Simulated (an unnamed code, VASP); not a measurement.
## Two plane-wave programs on Ba3SiS

File INCAR:

```
SYSTEM = Ba3SiS
ALGO = Normal
EDIFF = 1E-7
EDIFFG = -0.04
ENCUT = 600
GGA = PE
IBRION = 2
ISIF = 3
ISMEAR = 0
LASPH = .True.
LCHARG = .False.
LREAL = .False.
LWAVE = .False.
NELM = 60
NSW = 90
PREC = Accurate
SIGMA = 0.1
```

Contents of KPOINTS:

```
k-points
0
Gamma
  4 4 4
  0 0 0
```

Contents of POSCAR:

```
Ba3SiS
1.0
    5.5065866900      0.0000000000      0.0000000000
    0.0000000000      5.5065866900      0.0000000000
    0.0000000000      0.0000000000      5.5065866900
Ba Si S
3 1 1
Direct
    0.5000000000      0.0000000000      0.5000000000
    0.0000000000      0.5000000000      0.5000000000
    0.5000000000      0.5000000000      0.0000000000
    0.5000000000      0.5000000000      0.5000000000
    0.0000000000      0.0000000000      0.0000000000
```

Input for the unnamed code:

```yaml
crystal:
  lattice:
    - [5.50658669, 0.0, 0.0]
    - [0.0, 5.50658669, 0.0]
    - [0.0, 0.0, 5.50658669]
  atoms:
    - { symbol: Ba, position: [0.5, 0.0, 0.5] }
    - { symbol: Ba, position: [0.0, 0.5, 0.5] }
    - { symbol: Ba, position: [0.5, 0.5, 0.0] }
    - { symbol: Si, position: [0.5, 0.5, 0.5] }
    - { symbol: S, position: [0.0, 0.0, 0.0] }
basis:
  ecutwfc: 420
kpoints:
  mp_grid: { grid: [4, 4, 4] }
hamiltonian:
  xc: pbe
scf:
  occupations: { method: gaussian, width: 0.1 }
  lower_state_search: "off"
output:
  forces: true
  stress: true
  eigenvalues: true
relax:
  adjacent_minimum: "off"
  f_tol: 0.04
  max_steps: 70
  cell: { stress_tol: 0.4 }
```

Change from the starting cell: species swapped into the Ba3PbO type (Pm-3m, No. 221).

Alike in both runs: task relaxation of cell and atoms; functional PBE; k mesh 4 × 4 × 4; occupations gaussian, width 0.1 eV; no spin polarisation.

|  | VASP | unnamed code |
| --- | --- | --- |
| version | VASP 6.6.1 | unnamed code |
| potentials or method | VASP PAW PBE potentials, release 64 (Ba_sv, Si, S), cutoff 600 eV | scalar-relativistic, plane waves, PAW |
| valence electrons in the cell | 40 | 40 |

```tsv
	VASP	unnamed code	unnamed code less VASP
gap on the k mesh at the Fermi level, each at its own relaxed structure (eV)	none	none	-
relaxed volume (Å³/atom)	48.34	47.26	-1.086
relaxed cell length with the largest relative difference (Å)	6.229	6.182	-0.0470
```

A gap of «none» marks a metal or a gap that the smearing closes.

Neither program's run includes spin-orbit coupling. Noted on VASP's run: the volume moved by over 15 %.

Cost of the runs:

- unnamed code: 22 s of wall time on 1 thread of an Arm Neoverse V1, started by `dft run input.yaml --threads 1 --pin off --max-ram 2048MiB --backend cpu --events-out ev --progress --plain --runs-dir out`.

Each time is that of a single run on a host shared with other jobs, which can slow it. The unnamed code's time covers its whole relaxation, of 5 steps. The unnamed code was a development build.
